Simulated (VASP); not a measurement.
# Co14NiW5 in VASP: notebook, part 2 of 2

VASP 6.6.1. The steps go on from the part before.

### 4 Single point, PBE

Contents of INCAR:

```
ALGO     = Normal         # electronic algorithm
EDIFF    = 1E-6           # SCF threshold, eV
ENCUT    = 520            # plane-wave cutoff, eV
GGA      = PE             # functional
ISIF     = 2              # what is computed and relaxed
ISMEAR   = -1             # smearing method
ISYM     = 0            
LASPH    = True           # aspherical terms in the spheres
LCHARG   = True           # write CHGCAR
LELF     = True           # ELF
LREAL    = Auto         
LVHAR    = True         
LWAVE    = False          # write WAVECAR
NBANDS   = 119            # bands
NELM     = 60             # most SCF steps
PREC     = Accurate       # precision mode
SIGMA    = 0.05           # smearing width, eV
```

Contents of KPOINTS:

```
Automatic mesh
0
Gamma
  1 1 1
  0.25 0.25 0.25
```

Contents of POSCAR:

```
Co14NiW5
1.0
    6.4067140000     -0.0639040000     -0.2633820000
   -0.0639040000      6.1558140000      0.0545630000
   -0.2633820000      0.0545630000      6.6380590000
Co W Ni
14 5 1
Direct
    0.7628053339      0.9024602844      0.5058310349
    0.4547704864      0.2520602743      0.6611529357
    0.2218666736      0.4993059575      0.8011393176
    0.2767443471      0.3597290472      0.2631264024
    0.4821921279      0.6185945480      0.5127472282
    0.5593616005      0.0514381787      0.1733516011
    0.3021146178      0.7199571123      0.1281135845
    0.7821677864      0.1721665776      0.8193505046
    0.9398627456      0.5543130171      0.0597686686
    0.5837594636      0.4099318035      0.9992051330
    0.3254074843      0.9648285383      0.4206296652
    0.6637159577      0.6826782670      0.2210228716
    0.8120424032      0.5632873322      0.7267509532
    0.2511282393      0.1666940881      0.9588786916
    0.0679452962      0.6157382797      0.4517466688
    0.0664045893      0.8779031128      0.8024530583
    0.5418416973      0.8285665229      0.8273271260
    0.9696802713      0.9689097986      0.1880385070
    0.6921540028      0.3230991482      0.3935478197
    0.0430639578      0.2121739517      0.5290137409
```

Potentials or basis: VASP PAW PBE potentials, release 64 (Co, W_sv, Ni).

The run is started by

```bash
$ cat potpaw_PBE.64/Co/POTCAR potpaw_PBE.64/W_sv/POTCAR potpaw_PBE.64/Ni/POTCAR > POTCAR
$ mpirun -np 1 vasp_std > vasp.out
```

OUTCAR:

```text
EDIFF = 1E-6
   ENCUT = 520
   GGA = PE
   ISIF = 2
   ISMEAR = -1
   ISYM = 0
   LASPH = True
   LREAL = Auto
   NELM = 60
   PREC = Accurate

 ion  position               nearest neighbor table
   1  0.763  0.902  0.506-  12 2.38   5 2.48  13 2.54  20 2.59  18 2.60   6 2.63  16 2.66   8 2.68
                            17 2.68  15 2.71  19 2.72  11 2.85
   2  0.455  0.252  0.661-   8 2.33   3 2.40   5 2.46  19 2.46  11 2.49  14 2.50  10 2.53  20 2.72
                            17 2.86   4 2.87  13 2.97
   3  0.222  0.499  0.801-  14 2.29   2 2.40  15 2.55  16 2.55   7 2.59   9 2.62  10 2.64  13 2.67
                            20 2.72   5 2.72  17 2.85
   4  0.277  0.360  0.263-  14 2.36   7 2.39  15 2.50  20 2.55   5 2.58  11 2.64   9 2.74  19 2.75
                            10 2.75   6 2.76   2 2.87  18 3.10
   5  0.482  0.619  0.513-  12 2.36  11 2.42   2 2.46  19 2.46  17 2.48  13 2.48   1 2.48   4 2.58
                            15 2.65   3 2.72   7 2.78
   6  0.559  0.051  0.173-  19 2.34  11 2.36  12 2.39  14 2.45  10 2.48   7 2.60   1 2.63  18 2.68
                            17 2.69   4 2.76   8 2.93
   7  0.302  0.720  0.128-  12 2.37   4 2.39  11 2.47   9 2.53   3 2.59   6 2.60  17 2.69  18 2.71
                            16 2.71  15 2.78   5 2.78  10 2.84  14 2.97
   8  0.782  0.172  0.819-   2 2.33  10 2.36  13 2.48  17 2.59  16 2.61  20 2.66   1 2.68  18 2.91
                             6 2.93  19 2.98   9 2.98  14 3.08
   9  0.940  0.554  0.060-  13 2.30  12 2.30  10 2.44   7 2.53   3 2.62  15 2.70  18 2.70   4 2.74
                            16 2.75   8 2.98  19 3.14
  10  0.584  0.410  0.999-  12 2.28   8 2.36   9 2.44   6 2.48   2 2.53  13 2.57  14 2.58   3 2.64
                            19 2.70   4 2.75  17 2.81   7 2.84
  11  0.325  0.965  0.421-   6 2.36   5 2.42   7 2.47   2 2.49  20 2.55   4 2.64  18 2.65  15 2.70
                             1 2.85  17 3.05  16 3.17  19 3.20
  12  0.664  0.683  0.221-  10 2.28   9 2.30   5 2.36   7 2.37   1 2.38   6 2.39  19 2.48  18 2.63
                            17 2.81  15 2.94
  13  0.812  0.563  0.727-   9 2.30   5 2.48   8 2.48  16 2.54  17 2.54   1 2.54  15 2.56  10 2.57
                             3 2.67  19 2.73   2 2.97  20 3.02
  14  0.251  0.167  0.959-   3 2.29  16 2.33   4 2.36   6 2.45   2 2.50  10 2.58  18 2.71   7 2.97
                            17 3.01  20 3.06   8 3.08
  15  0.068  0.616  0.452-   4 2.50  20 2.53   3 2.55  13 2.56   5 2.65   9 2.70  11 2.70   1 2.71
                             7 2.78  18 2.82  16 2.86  12 2.94  19 2.98
  16  0.066  0.878  0.802-  14 2.33  13 2.54   3 2.55   8 2.61   1 2.66   7 2.71  20 2.72  18 2.75
                             9 2.75  15 2.86  17 3.06  11 3.17  17 3.39
  17  0.542  0.829  0.827-   5 2.48  13 2.54   8 2.59   1 2.68   7 2.69   6 2.69  12 2.81  10 2.81
                             3 2.85   2 2.86  14 3.01  11 3.05  16 3.06  16 3.39
  18  0.970  0.969  0.188-   1 2.60  12 2.63  11 2.65   6 2.68   9 2.70   7 2.71  14 2.71  20 2.74
                            16 2.75  15 2.82   8 2.91   4 3.10  19 3.23
  19  0.692  0.323  0.394-   6 2.34   2 2.46  20 2.46   5 2.46  12 2.48  10 2.70   1 2.72  13 2.73
                             4 2.75   8 2.98  15 2.98   9 3.14  11 3.20  18 3.23
  20  0.043  0.212  0.529-  19 2.46  15 2.53  11 2.55   4 2.55   1 2.59   8 2.66  16 2.72   3 2.72
                             2 2.72  18 2.74  13 3.02  14 3.06

IMPORTANT INFORMATION: All symmetrisations will be switched off!
NOSYMM: (Re-)initialisation of all symmetry stuff for point group C_1.

----------------------------------------------------------------------------------------

                                     Primitive cell

  volume of cell :     261.3240

  direct lattice vectors                    reciprocal lattice vectors
     6.406714000 -0.063904000 -0.263382000     0.156356410  0.001568274  0.006190950
    -0.063904000  6.155814000  0.054563000     0.001568274  0.162475619 -0.001273279
    -0.263382000  0.054563000  6.638059000     0.006190950 -0.001273279  0.150902554

  length of vectors
     6.412444002  6.156387483  6.643506189     0.156486787  0.162488177  0.151034864

  position of ions in fractional coordinates (direct lattice)
     0.762805334  0.902460284  0.505831035
[... 84 lines left out ...]
   ISPIN  =      1    spin polarized calculation?
   LNONCOLLINEAR =      F non collinear calculations
   LSORBIT =      F    spin-orbit coupling
   LASPH  =      T    aspherical Exc in radial PAW
   ENCUT  =  520.0 eV  38.22 Ry    6.18 a.u.  11.92 11.45 12.35*2*pi/ulx,y,z
   NELM   =     60;   NELMIN=  2; NELMDL= -5     # of ELM steps
   EDIFF  = 0.1E-05   stopping-criterion for ELM
   LREAL  =      T    real-space projection
   EDIFFG = 0.1E-04   stopping-criterion for IOM
   NSW    =      0    number of steps for IOM
   IBRION =     -1    ionic relax: 0-MD 1-quasi-New 2-CG
   NFREE  =      0    steps in history (QN), initial steepest desc. (CG)
   ISIF   =      2    stress and relaxation
   ISYM   =      0    0-nonsym 1-usesym 2-fastsym
   POTIM  = 0.5000    time-step for ionic-motion
   TEBEG  =    0.0;   TEEND  =   0.0 temperature during run
   PSTRESS=    0.0 pullay stress
   NELECT =     206.0000    total number of electrons
   NUPDOWN=      -1.0000    fix difference up-down
   EMIN   =  10.00;   EMAX   =-10.00  energy-range for DOS
   EFERMI =   0.00;   METHOD = LEGACY
   ISMEAR =    -1;   SIGMA  =   0.05  broadening in eV -4-tet -1-fermi 0-gaus
   EFERMI_NEDOS =   21; number of points for ismear=-14 and -15
   IALGO  =     38    algorithm
   IMIX   =      4    mixing-type and parameters
     AMIX     =   0.40;   BMIX     =  1.00
     AMIX_MAG =   1.60;   BMIX_MAG =  1.00
  volume/ion in A,a.u.               =      13.07        88.18
  Fermi-wavevector in a.u.,A,eV,Ry     =   1.512298  2.857830 31.117155  2.287046
  Thomas-Fermi vector in A             =   2.622241
   LORBIT       =      0    0 simple, 1 ext, 2 COOP (PROOUT), +10 PAW based schemes
   GGA     = PE    functional components
   LHFCALC =     F    Hartree Fock is set to
   AEXX    =    0.0000 exact exchange contribution
   IVDW    =     0    specifies the selected vdW correction
   LEPSILON=     F    determine dielectric tensor
   LRPA    =     F    only Hartree local field effects (RPA)
 non-spin polarized calculation
  energy-cutoff  :      520.00
  volume of cell :      261.32
 maximum number of plane-waves:      7033
 NGX is ok and might be reduce to    48
   NGX = 23   NGY = 23   NGZ = 25

 number of electron     205.9999960 magnetization

 Free energy of the ion-electron system (eV)
  ---------------------------------------------------
  ext. energy  EPLUGINS =         0.00000000
  ---------------------------------------------------
  free energy    TOTEN  =      -162.83292881 eV

  energy without entropy =     -162.52139066  energy(sigma->0) =     -162.67715973

 E-fermi :   9.3809     XC(G=0): -12.9983

 val. band max:        9.3417312921   @ k =   0.2500   0.2500   0.2500
 cond. band min:       9.3896786783   @ k =   0.2500   0.2500   0.2500
 fundamental gap:      0.0479473862
 Fermi energy:         9.3809092810

 k-point     1 :       0.2500    0.2500    0.2500
  band No.  band energies     occupation
      1     -65.0726      2.00000
      2     -64.9816      2.00000
      3     -64.8090      2.00000
      4     -64.7241      2.00000
      5     -64.7059      2.00000
      6     -29.2512      2.00000
[... 107 lines left out ...]
    114      10.1766      0.00000
    115      10.2794      0.00000
 [bands above 115 left out]

------------------------ aborting loop because EDIFF is reached ----------------------------------------

  FORCE on cell =-STRESS in cart. coord.  units (eV):
  Direction    XX          YY          ZZ          XY          YZ          ZX
  --------------------------------------------------------------------------------------
  -------------------------------------------------------------------------------------
  Total      -30.0457381    -20.2742887    -24.2761784     -1.0691019      6.3857249     -0.3689380
  in kB     -184.2104219   -124.3016651   -148.8372508     -6.5546639     39.1508798     -2.2619590
  external PRESSURE =    -152.4497793 kB  Pullay stress =       0.0000000 kB

 VOLUME and BASIS-vectors are now :
 -----------------------------------------------------------------------------
  energy-cutoff  :      520.00
  volume of cell :      261.32
      direct lattice vectors                 reciprocal lattice vectors
     6.406714000 -0.063904000 -0.263382000     0.156356410  0.001568274  0.006190950
    -0.063904000  6.155814000  0.054563000     0.001568274  0.162475619 -0.001273279
    -0.263382000  0.054563000  6.638059000     0.006190950 -0.001273279  0.150902554

 POSITION                                       TOTAL-FORCE (eV/Angst)
 -----------------------------------------------------------------------------------
      4.69618      5.53423      3.20607        -0.072610      0.075000      0.526647
      2.72334      1.55865      4.28275        -0.703551     -0.251056     -0.376396
      1.17852      3.10317      5.28682         0.148574      0.772002     -0.223529
      1.68073      2.21110      1.69339         0.125144     -0.631083      0.462929
      2.91469      3.80512      3.31040        -0.836713      0.188297      0.349571
      3.53473      0.29036      1.00620        -0.033367     -0.441273     -0.687995
[... 12 lines left out ...]
      4.31013      1.96618      2.44772        -0.032010      0.031551      0.121019
      0.12301      1.33222      3.51186         0.624253     -0.530009      0.277133
 -----------------------------------------------------------------------------------
    total drift:                                0.001392     -0.000269     -0.000942

  FREE ENERGIE OF THE ION-ELECTRON SYSTEM (eV)
  ---------------------------------------------------
  free  energy   TOTEN  =      -162.8329288078 eV

  energy  without entropy=     -162.5213906561  energy(sigma->0) =     -162.67715973
```

Wall time 2.9 min (1 thread of Intel Xeon Platinum 8488C (Sapphire Rapids), shared host); peak memory 0.35 GiB.

What came out:

```
Free energy   : -162.8329 eV
Pressure      : -15.2 GPa
Largest force : 1.764 eV/Å
```

Forces in eV/Å, atoms in the order of the input:
```
Co  -0.073  0.075  0.527
Co  -0.704 -0.251 -0.376
Co   0.149  0.772 -0.224
Co   0.125 -0.631  0.463
Co  -0.837  0.188  0.350
Co  -0.033 -0.441 -0.688
Co  -0.138  0.381 -0.257
Co   1.490 -0.901  0.284
Co   1.422 -0.277  0.229
Co  -0.985 -0.346 -0.189
Co  -0.334  0.021  0.584
Co   0.703  1.281 -0.266
Co  -0.824 -0.129 -0.843
Co   0.337 -0.141  0.075
W    0.041  0.863 -0.350
W   -0.612 -0.558 -0.140
W   -0.016  0.115  0.644
W   -0.304  0.478 -0.219
W   -0.032  0.032  0.121
Ni   0.624 -0.530  0.277
```

Levels at points of the mesh, in eV from the Fermi level:
```
           k point  band 100  band 101  band 102  band 103  band 104  band 105  band 106  band 107
(0.25, 0.25, 0.25)     -0.21     -0.10     -0.06     -0.04      0.01      0.09      0.13      0.25
```

Caveat: the k points lie up to 1.02 Å⁻¹ apart, too coarse for converged energies, forces and pressures; the atoms stand as in a frame of molecular dynamics; spin-orbit coupling is left out, which moves the levels of the heavy elements; the run has no spin polarisation.

### 5 Single point, PBE

Contents of INCAR:

```
  PREC = Accurate
  ENCUT = 520
  EDIFF = 1E-6
  ISMEAR = -1
  SIGMA = 0.05
  LREAL = Auto
  LASPH = T
  NELM = 80
  ALGO = Normal
  ISIF = 2
  LWAVE = F
  LCHARG = F
  GGA = PE
  NBANDS = 119
  ISYM = 0
```

KPOINTS is that of step 4.

Contents of POSCAR:

```
Co14NiW5
1.0
    6.4067140000     -0.0639040000     -0.2633820000
   -0.0639040000      6.1558140000      0.0545630000
   -0.2633820000      0.0545630000      6.6380590000
Co W Ni
14 5 1
Direct
    0.7329476563      0.9238384374      0.5160035220
    0.4439796640      0.2443516990      0.6572304781
    0.2434671993      0.4970146633      0.7919048726
    0.2948544983      0.3162764274      0.3083320556
    0.4704928230      0.6028768094      0.5134774447
    0.5571722691      0.0394517698      0.1494378914
    0.3162845957      0.7051599977      0.1338831162
    0.7972137379      0.1513694854      0.8412431368
    0.9685851788      0.5068992059      0.0898821418
    0.5691550128      0.4220294816      1.0016364710
    0.3229481621      0.9468489507      0.4248053254
    0.6917895382      0.6999082065      0.2193497859
    0.8023219122      0.5342340176      0.7305561368
    0.2546257647      0.1637607167      0.9674521674
    0.0715598164      0.6359719701      0.4562579255
    0.0426818761      0.8440565223      0.8024959377
    0.5432181658      0.8125707495      0.8534064836
    0.9748129817      0.9695723422      0.1761715913
    0.7075063882      0.3249798765      0.4064991846
    0.0362650116      0.1870923991      0.5582257146
```

The run is started by

```bash
$ cat potpaw_PBE.64/Co/POTCAR potpaw_PBE.64/W_sv/POTCAR potpaw_PBE.64/Ni/POTCAR > POTCAR
$ mpirun -np 1 vasp_std > vasp.out
```

Run time: 3.2 min. Hardware: 1 thread of Intel Xeon Platinum 8488C (Sapphire Rapids), shared host; peak memory 0.35 GiB.

It converged, with:

| Property | Result |
| --- | --- |
| Free energy | -163.4005 eV |
| Pressure | -16.4 GPa |
| Largest force | 1.293 eV/Å |

Forces in eV/Å, atoms in the order of the input:
```
Co  -0.013 -0.469 -0.011
Co   0.630 -1.073  0.005
Co  -0.818  0.704  0.713
Co  -0.150  0.186 -0.494
Co   0.405  0.578  0.030
Co   0.177  0.766  0.952
Co  -0.210 -0.255 -0.038
Co   0.147 -0.103  0.344
Co   0.544 -0.510 -0.334
Co  -0.052 -0.488  0.430
Co  -0.098  0.529  0.699
Co   0.133 -0.458  0.343
Co  -0.289 -0.159 -0.273
Co  -0.533 -0.229 -0.299
W   -0.479 -0.609 -0.991
W    0.360  0.146  0.718
W    0.118  0.392 -1.023
W   -0.447  1.022  0.295
W   -0.670  0.107 -1.028
Ni   1.246 -0.078 -0.036
```

Stress tensor (GPa, compression positive):
```
-19.19  -0.60  -0.50
 -0.60 -13.25   2.29
 -0.50   2.29 -16.70
```

Levels at points of the mesh, in eV from the Fermi level:
```csv
k point,band 101,band 102,band 103,band 104,band 105,band 106
"(0.25, 0.25, 0.25)",-0.13,-0.09,-0.07,0.06,0.07,0.20
```

Caveat: the k points lie up to 1.02 Å⁻¹ apart, too coarse for converged energies, forces and pressures; the atoms stand as in a frame of molecular dynamics; spin-orbit coupling is left out, which moves the levels of the heavy elements; the run has no spin polarisation. Spin polarisation is off, so any magnetic state and its effect on volume and gap are missing.

### 6 Single point, PBE

Contents of INCAR:

```
SYSTEM = Co14NiW5
  PREC = Accurate
  ENCUT = 520
  EDIFF = 1E-7
  ISMEAR = -1
  SIGMA = 0.05
  LREAL = Auto
  LASPH = .True.
  NELM = 60
  ALGO = Normal
  ISIF = 2
  LWAVE = .False.
  LCHARG = .False.
  GGA = PE
  ISYM = 0
  NBANDS = 119
```

KPOINTS is that of step 5.

Contents of POSCAR:

```
Co14NiW5
1.0
    6.4067140000     -0.0639040000     -0.2633820000
   -0.0639040000      6.1558140000      0.0545630000
   -0.2633820000      0.0545630000      6.6380590000
Co W Ni
14 5 1
Direct
    0.7585324149      0.9163614676      0.5219380174
    0.4588086446      0.2230758084      0.6693826091
    0.2447234945      0.5156100832      0.7910862995
    0.3055196481      0.3319577330      0.2946844501
    0.4621243076      0.6094940278      0.5193945100
    0.5397691542      0.0489781786      0.1481562732
    0.3144141790      0.7028949674      0.1553368202
    0.8063008507      0.1390328574      0.8597481705
    0.9906414504      0.4764400343      0.0656803636
    0.5543476161      0.4102345356      1.0247701259
    0.3093354764      0.9486056750      0.4561823908
    0.7154700881      0.6984094930      0.2064304679
    0.8114265159      0.5263878718      0.7172180659
    0.2241540456      0.1729357750      0.9459134434
    0.0654552678      0.6241676137      0.4403921812
    0.0343401307      0.8370556597      0.8216286273
    0.5486632481      0.8327303059      0.8387350519
    0.9701711235      1.0002694738      0.2016565245
    0.7037405268      0.3184536291      0.4026084737
    0.0508599852      0.2069359353      0.5674546670
```

Potentials or basis: VASP PAW PBE potentials, release 64 (Co, W_sv, Ni).

The run is started by

```bash
$ cat potpaw_PBE.64/Co/POTCAR potpaw_PBE.64/W_sv/POTCAR potpaw_PBE.64/Ni/POTCAR > POTCAR
$ mpirun -np 1 vasp_std > vasp.out
```

Wall time 2.9 min (1 thread of Intel Xeon Platinum 8488C (Sapphire Rapids), shared host); peak memory 0.35 GiB.

The run converged. Its results:

* Free energy: -163.9188 eV
* Pressure: -17.7 GPa
* Largest force: 1.388 eV/Å

Forces in eV/Å, atoms in the order of the input:
```
Co  -0.641 -0.361 -0.127
Co   0.370  0.250 -0.143
Co  -0.282 -0.036  0.359
Co  -0.338 -0.858  0.206
Co   1.350  0.205 -0.253
Co   0.499 -0.723  0.739
Co   0.141 -0.001 -0.555
Co   0.112  0.930 -0.189
Co  -0.346 -0.300  0.445
Co   0.400  0.122 -0.465
Co  -0.014  0.319 -0.146
Co  -0.436  0.127  0.287
Co  -0.588 -0.062  0.190
Co  -0.148 -0.115  0.394
W   -0.212 -0.399 -0.440
W    0.623  0.157  0.193
W   -0.758 -0.557 -0.198
W    0.489  1.233  0.114
W   -0.627  0.269 -0.782
Ni   0.405 -0.199  0.372
```

Stress tensor (GPa, compression positive):
```
-21.38   0.78   0.32
  0.78 -13.10   2.66
  0.32   2.66 -18.67
```

Levels at points of the mesh, in eV from the Fermi level:
```csv
k point,band 100,band 101,band 102,band 103,band 104,band 105,band 106,band 107
"(0.25, 0.25, 0.25)",-0.18,-0.14,-0.10,-0.03,0.01,0.14,0.19,0.26
```

Caveat: the k points lie up to 1.02 Å⁻¹ apart, too coarse for converged energies, forces and pressures; the atoms stand as in a frame of molecular dynamics; spin-orbit coupling is left out, which moves the levels of the heavy elements; the run has no spin polarisation.

### 7 Summary

```csv
cell,smearing,pressure (GPa),largest force (eV/Å)
"as given, atomic positions A",fermi-dirac 0.112 eV,-11.2,2.56
"as given, atomic positions B",fermi-dirac 0.112 eV,-10.3,3.08
"as given, atomic positions C",fermi-dirac 0.05 eV,-15.2,1.76
"as given, atomic positions D",fermi-dirac 0.05 eV,-16.4,1.29
"as given, atomic positions E",fermi-dirac 0.05 eV,-17.7,1.39
```

Alike in all rows: task single point; level PBE; potentials or basis VASP PAW PBE potentials, release 64 (Co, W_sv, Ni); no spin polarisation; k mesh 1 × 1 × 1, shifted; cutoff (eV) 520.

Caveats: all runs use coarse meshes; the atoms stand as in a frame of molecular dynamics; spin-orbit coupling is left out, which moves the levels of the heavy elements; the run has no spin polarisation.

Total energies depend on the potentials used, so only differences within one code and one set of settings carry meaning.
